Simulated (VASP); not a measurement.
Runs of VASP 6.6.1 on Sn. The structure is that of space group Im-3m (No. 229), or close to it. The cells are those of the table. This isn't the form of Sn at room conditions, which is tetragonal (white tin).

```csv
task,cell,gap on the mesh (eV),pressure (GPa)
single point,"a = 3.230 Å, angles 70.5, 109.5, 70.5°, 1 atom",none,0.5
relaxation of cell and atoms,"relaxed from a = 3.230 Å, angles 70.5, 109.5, 70.5°, 1 atom",none,0.0
single point,"a = 3.252 Å, angles 70.5, 109.5, 70.5°, 1 atom",none,(a)
single point,"a = 3.241 Å, angles 70.5, 109.5, 70.5°, 1 atom",none,0.0
```

Alike in all rows: level PBEsol; potentials or basis VASP PAW PBE potentials, release 64 (Sn_d); no spin polarisation; k mesh 8 × 8 × 8; cutoff (eV) 500; smearing fermi-dirac 0.05 eV.

**Question.** Fill in the values left out.

**Answer.** (a) -0.5.

Caveats: the PAW data sets were made with another functional, which shifts forces and pressure a little; spin-orbit coupling is left out, which moves the levels of the heavy elements.

A k mesh can miss the band edges, and the runs leave out spin-orbit coupling on Sn.

A gap of «none» marks levels without a gap at the run's occupations.

Wall times: PBEsol single point (3 runs), 4.8 to 7.4 s each; PBEsol cell relaxation, 10 s. They ran on one MPI rank of Intel Xeon (Emerald Rapids) or Intel Xeon 8481C. Launch command: `mpirun -np 1 vasp_std > vasp.out`. The times give a sense of scale, and aren't a controlled comparison. The hosts were shared, so the times are rough.
